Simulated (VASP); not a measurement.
# Na16HF16 (a cell with a defect) in VASP: further runs, part 2 of 2

VASP 6.6.1. Earlier steps stand in the parts before.

### Step 3. Relaxation of the atoms, PBE (with an interstitial atom)

INCAR

```
PREC = Accurate ; ENCUT = 520
EDIFF = 1E-7 ; ISMEAR = 0
SIGMA = 0.01 ; LREAL = Auto
LASPH = True ; NELM = 80
ALGO = Normal ; ISIF = 2
LWAVE = False ; LCHARG = False
GGA = PE ; IBRION = 2
NSW = 65 ; EDIFFG = -0.025
NELECT = 226.0 ; KPAR = 2
```

KPOINTS

```
Automatic mesh
0
Gamma
  2 2 2
  0.5 0.5 0.5
```

POSCAR

```
Na16HF16
1.0
   -4.6999823628      4.6999823628      4.6999823628
    4.6999823628     -4.6999823628      4.6999823628
    4.6999823628      4.6999823628     -4.6999823628
Na F H
16 16 1
Direct
   -0.0013800929      0.2500000000      0.7491087798
    0.0004888727      0.5013800929      0.5013800929
   -0.0013800929      0.7491087798      0.2500000000
    0.2500000000     -0.0013800929      0.7491087798
   -0.0110780624     -0.0110780624     -0.0110780624
    0.2500000000      0.2500000000      0.5110780624
    0.2500000000      0.5110780624      0.2500000000
    0.4995111273      0.7508912202      0.7508912202
    0.2500000000      0.7491087798     -0.0013800929
    0.5013800929      0.0004888727      0.5013800929
    0.5110780624      0.2500000000      0.2500000000
    0.7508912202      0.4995111273      0.7508912202
    0.5013800929      0.5013800929      0.0004888727
    0.7508912202      0.7508912202      0.4995111273
    0.7491087798     -0.0013800929      0.2500000000
    0.7491087798      0.2500000000     -0.0013800929
    0.5011115361      0.7503092811      0.2500000000
    0.4991977450     -0.0011115361     -0.0011115361
    0.5011115361      0.2500000000      0.7503092811
    0.7503092811      0.5011115361      0.2500000000
    0.5133263463      0.5133263463      0.5133263463
    0.7496907189      0.7496907189      0.0008022550
    0.7496907189      0.0008022550      0.7496907189
   -0.0133263463      0.2500000000      0.2500000000
    0.7503092811      0.2500000000      0.5011115361
   -0.0011115361      0.4991977450     -0.0011115361
    0.0008022550      0.7496907189      0.7496907189
    0.2500000000     -0.0133263463      0.2500000000
   -0.0011115361     -0.0011115361      0.4991977450
    0.2500000000      0.2500000000     -0.0133263463
    0.2500000000      0.5011115361      0.7503092811
    0.2500000000      0.7503092811      0.5011115361
    0.2500000000      0.2500000000      0.2500000000
```

Potentials or basis: VASP PAW PBE potentials, release 64 (Na_pv, F, H).

Command:

```
$ cat potpaw_PBE.64/Na_pv/POTCAR potpaw_PBE.64/F/POTCAR potpaw_PBE.64/H/POTCAR > POTCAR
$ mpirun -np 4 vasp_std > vasp.out
```

OUTCAR:

```text
PREC = Accurate
   ENCUT = 520
   EDIFF = 1E-7
   ISMEAR = 0
   LREAL = Auto
   LASPH = True
   NELM = 80
   ISIF = 2
   GGA = PE
   IBRION = 2
   NSW = 65
   EDIFFG = -0.025
   NELECT = 226.0

 ion  position               nearest neighbor table
   1  0.999  0.250  0.749-  30 2.30  25 2.33  23 2.34  26 2.34
   2  0.000  0.501  0.501-  24 2.30  27 2.33  32 2.34  31 2.34
   3  0.999  0.749  0.250-  28 2.30  20 2.33  22 2.34  29 2.34
   4  0.250  0.999  0.749-  30 2.30  32 2.33  27 2.34  18 2.34
   5  0.989  0.989  0.989-  23 2.31  27 2.31  22 2.31
   6  0.250  0.250  0.511-  19 2.31  29 2.31  31 2.31
   7  0.250  0.511  0.250-  17 2.31  26 2.31  32 2.31
   8  0.500  0.751  0.751-  21 2.30  18 2.33  31 2.34  32 2.34
   9  0.250  0.749  0.999-  28 2.30  31 2.33  27 2.34  18 2.34
  10  0.501  0.000  0.501-  28 2.30  23 2.33  25 2.34  19 2.34
  11  0.511  0.250  0.250-  18 2.31  20 2.31  25 2.31
  12  0.751  0.500  0.751-  21 2.30  26 2.33  25 2.34  19 2.34
  13  0.501  0.501  0.000-  30 2.30  22 2.33  17 2.34  20 2.34
  14  0.751  0.751  0.500-  21 2.30  29 2.33  17 2.34  20 2.34
  15  0.749  0.999  0.250-  24 2.30  17 2.33  22 2.34  29 2.34
  16  0.749  0.250  0.999-  24 2.30  19 2.33  23 2.34  26 2.34
  17  0.501  0.750  0.250-   7 2.31  15 2.33  14 2.34  13 2.34
  18  0.499  0.999  0.999-  11 2.31   8 2.33   9 2.34   4 2.34
  19  0.501  0.250  0.750-   6 2.31  16 2.33  12 2.34  10 2.34
  20  0.750  0.501  0.250-  11 2.31   3 2.33  13 2.34  14 2.34
  21  0.513  0.513  0.513-   8 2.30  12 2.30  14 2.30
  22  0.750  0.750  0.001-   5 2.31  13 2.33   3 2.34  15 2.34
  23  0.750  0.001  0.750-   5 2.31  10 2.33   1 2.34  16 2.34
  24  0.987  0.250  0.250-   2 2.30  15 2.30  16 2.30
  25  0.750  0.250  0.501-  11 2.31   1 2.33  10 2.34  12 2.34
  26  0.999  0.499  0.999-   7 2.31  12 2.33   1 2.34  16 2.34
  27  0.001  0.750  0.750-   5 2.31   2 2.33   4 2.34   9 2.34
  28  0.250  0.987  0.250-   3 2.30   9 2.30  10 2.30
  29  0.999  0.999  0.499-   6 2.31  14 2.33   3 2.34  15 2.34
  30  0.250  0.250  0.987-   1 2.30   4 2.30  13 2.30
  31  0.250  0.501  0.750-   6 2.31   9 2.33   8 2.34   2 2.34
  32  0.250  0.750  0.501-   7 2.31   4 2.33   2 2.34   8 2.34
  33  0.250  0.250  0.250-

  LATTYP: Found a body centered cubic cell.
 ALAT       =     9.3999647256
[... 227 lines left out ...]

  FORCE on cell =-STRESS in cart. coord.  units (eV):
  Direction    XX          YY          ZZ          XY          YZ          ZX
  --------------------------------------------------------------------------------------
  -------------------------------------------------------------------------------------
  Total       10.8218982     10.8218982     10.8218982     -0.0000000      0.0000000      0.0000000
  in kB       41.7508529     41.7508529     41.7508529     -0.0000000      0.0000000      0.0000000
  external PRESSURE =      41.7508529 kB  Pullay stress =       0.0000000 kB
[... 182 lines left out ...]
  FREE ENERGIE OF THE ION-ELECTRON SYSTEM (eV)
  ---------------------------------------------------
  free  energy   TOTEN  =      -135.5643392709 eV

  energy  without entropy=     -135.5643392709  energy(sigma->0) =     -135.56433927

[... ionic steps 4 to 7 ...]

--------------------------------------- Ionic step        8  -------------------------------------------

 number of electron     225.9999967 magnetization

------------------------ aborting loop because EDIFF is reached ----------------------------------------
[... 129 lines left out ...]
--------------------------------------- Ionic step       10  -------------------------------------------

 number of electron     225.9999977 magnetization

 Free energy of the ion-electron system (eV)
  ---------------------------------------------------
  ext. energy  EPLUGINS =         0.00000000
  ---------------------------------------------------
  free energy    TOTEN  =      -135.74834150 eV

  energy without entropy =     -135.74834150  energy(sigma->0) =     -135.74834150

 E-fermi :   1.6413     XC(G=0):  -9.0680

 val. band max:        1.5654325303   @ k =   0.2500   0.2500   0.2500
 cond. band min:       4.7815875776   @ k =  -0.2500   0.2500   0.2500
 fundamental gap:      3.2161550473
 Fermi energy:         1.6413197952

 k-point     1 :       0.2500    0.2500    0.2500
  band No.  band energies     occupation
      1     -21.9754      2.00000
      2     -21.9754      2.00000
      3     -21.9754      2.00000
      4     -21.9720      2.00000
      5     -21.9450      2.00000
      6     -21.9450      2.00000
[... 117 lines left out ...]
    124       8.8185      0.00000
    125       8.8185      0.00000

 k-point     2 :      -0.2500    0.2500    0.2500
  band No.  band energies     occupation
      1     -22.0825      2.00000
      2     -22.0581      2.00000
      3     -22.0558      2.00000
      4     -22.0558      2.00000
      5     -21.9579      2.00000
      6     -21.9297      2.00000
[... 117 lines left out ...]
    124       9.3370      0.00000
    125       9.4682      0.00000
 [bands above 125 left out]

------------------------ aborting loop because EDIFF is reached ----------------------------------------

  FORCE on cell =-STRESS in cart. coord.  units (eV):
  Direction    XX          YY          ZZ          XY          YZ          ZX
  --------------------------------------------------------------------------------------
  -------------------------------------------------------------------------------------
  Total       11.3186861     11.3186861     11.3186861     -0.0000000      0.0000000     -0.0000000
  in kB       43.6674589     43.6674589     43.6674589     -0.0000000      0.0000000     -0.0000000
  external PRESSURE =      43.6674589 kB  Pullay stress =       0.0000000 kB
[... 48 lines left out ...]
  FREE ENERGIE OF THE ION-ELECTRON SYSTEM (eV)
  ---------------------------------------------------
  free  energy   TOTEN  =      -135.7483414960 eV

  energy  without entropy=     -135.7483414960  energy(sigma->0) =     -135.74834150

 reached required accuracy - stopping structural energy minimisation
```

CONTCAR:

```text
Na16HF16
   1.00000000000000
    -4.6999823628000001    4.6999823628000001    4.6999823628000001
     4.6999823628000001   -4.6999823628000001    4.6999823628000001
     4.6999823628000001    4.6999823628000001   -4.6999823628000001
  Na              F               H
    16    16     1
Direct
     0.9969229960808028    0.2500000000000000    0.7420680734636416
     0.9951450773828386    0.5030770039191972    0.5030770039191973
     0.9969229960808028    0.7420680734636416    0.2500000000000000
     0.2500000000000000    0.9969229960808028    0.7420680734636416
     0.0031303493682767    0.0031303493682767    0.0031303493682767
     0.2500000000000000    0.2500000000000000    0.4968696506317233
[... 25 lines left out ...]
     0.2500000000000000    0.7462735101460571    0.5051018277573520
     0.2500000000000000    0.2500000000000000    0.2500000000000000

  0.00000000E+00  0.00000000E+00  0.00000000E+00
  0.00000000E+00  0.00000000E+00  0.00000000E+00
  0.00000000E+00  0.00000000E+00  0.00000000E+00
  0.00000000E+00  0.00000000E+00  0.00000000E+00
  0.00000000E+00  0.00000000E+00  0.00000000E+00
  0.00000000E+00  0.00000000E+00  0.00000000E+00
[... 25 lines left out ...]
  0.00000000E+00  0.00000000E+00  0.00000000E+00
  0.00000000E+00  0.00000000E+00  0.00000000E+00
```

It took 6.7 min on 4 MPI ranks of AMD EPYC 9R14 (Zen 4), shared host; peak memory 0.4 GiB.

What came out:

| Item | Value |
| --- | --- |
| Free energy | -135.7483 eV |
| Energy gained by relaxing | 35.7 meV/atom |
| Ionic steps | 10 |
| Largest force after relaxing | 0.018 eV/Å |

Forces on the atoms (eV/Å):
```
Na  -0.006  0.000  0.006
Na   0.000 -0.006 -0.006
Na  -0.006  0.006  0.000
Na   0.000 -0.006  0.006
Na   0.010  0.010  0.010
Na  -0.010 -0.010  0.010
Na  -0.010  0.010 -0.010
Na   0.000  0.006  0.006
Na   0.000  0.006 -0.006
Na  -0.006  0.000 -0.006
Na   0.010 -0.010 -0.010
Na   0.006  0.000  0.006
Na  -0.006 -0.006  0.000
Na   0.006  0.006  0.000
Na   0.006 -0.006  0.000
Na   0.006  0.000 -0.006
F    0.001 -0.001  0.000
F    0.000  0.001  0.001
F    0.001  0.000 -0.001
F   -0.001  0.001  0.000
F   -0.005 -0.005 -0.005
F   -0.001 -0.001  0.000
F   -0.001  0.000 -0.001
F   -0.005  0.005  0.005
F   -0.001  0.000  0.001
F    0.001  0.000  0.001
F    0.000 -0.001 -0.001
F    0.005 -0.005  0.005
F    0.001  0.001  0.000
F    0.005  0.005 -0.005
F    0.000  0.001 -0.001
F    0.000 -0.001  0.001
H    0.000  0.000  0.000
```

Step by step:
| step | energy change (eV) | largest force (eV/Å) | pressure (GPa) |
| --- | --- | --- | --- |
| 1 | 0.0000 | 1.5542 | 4.18 |
| 2 | -0.5214 | 1.1603 | 4.11 |
| 3 | -0.9935 | 0.2669 | 4.42 |
| 4 | -0.9938 | 0.2788 | 4.44 |
| 5 | -1.0639 | 0.1912 | 4.39 |
| 6 | -1.1420 | 0.1197 | 4.33 |
| 7 | -1.1651 | 0.0723 | 4.35 |
| 8 | -1.1764 | 0.0340 | 4.38 |
| 9 | -1.1764 | 0.0319 | 4.37 |
| 10 | -1.1775 | 0.0177 | 4.37 |

Final structure:
```
Na F H
1.0
    -4.69998    4.69998    4.69998
     4.69998   -4.69998    4.69998
     4.69998    4.69998   -4.69998
Na F H
16 16 1
Direct
  0.99692 0.25000 0.74207
  0.99514 0.50308 0.50308
  0.99692 0.74207 0.25000
  0.25000 0.99692 0.74207
  0.00313 0.00313 0.00313
  0.25000 0.25000 0.49687
  0.25000 0.49687 0.25000
  0.50485 0.75793 0.75793
  0.25000 0.74207 0.99692
  0.50308 0.99514 0.50308
  0.49687 0.25000 0.25000
  0.75793 0.50485 0.75793
  0.50308 0.50308 0.99514
  0.75793 0.75793 0.50485
  0.74207 0.99692 0.25000
  0.74207 0.25000 0.99692
  0.50510 0.74627 0.25000
  0.49117 0.99490 0.99490
  0.50510 0.25000 0.74627
  0.74627 0.50510 0.25000
  0.55317 0.55317 0.55317
  0.75373 0.75373 0.00883
  0.75373 0.00883 0.75373
  0.94683 0.25000 0.25000
  0.74627 0.25000 0.50510
  0.99490 0.49117 0.99490
  0.00883 0.75373 0.75373
  0.25000 0.94683 0.25000
  0.99490 0.99490 0.49117
  0.25000 0.25000 0.94683
  0.25000 0.50510 0.74627
  0.25000 0.74627 0.50510
  0.25000 0.25000 0.25000
```

Caveat: the cell carries a net charge on a neutralising background, which shifts energy and pressure; the cell differs from its parent crystal (with an interstitial atom); the cell is charged against a uniform background, so pressure and absolute levels hang on convention.
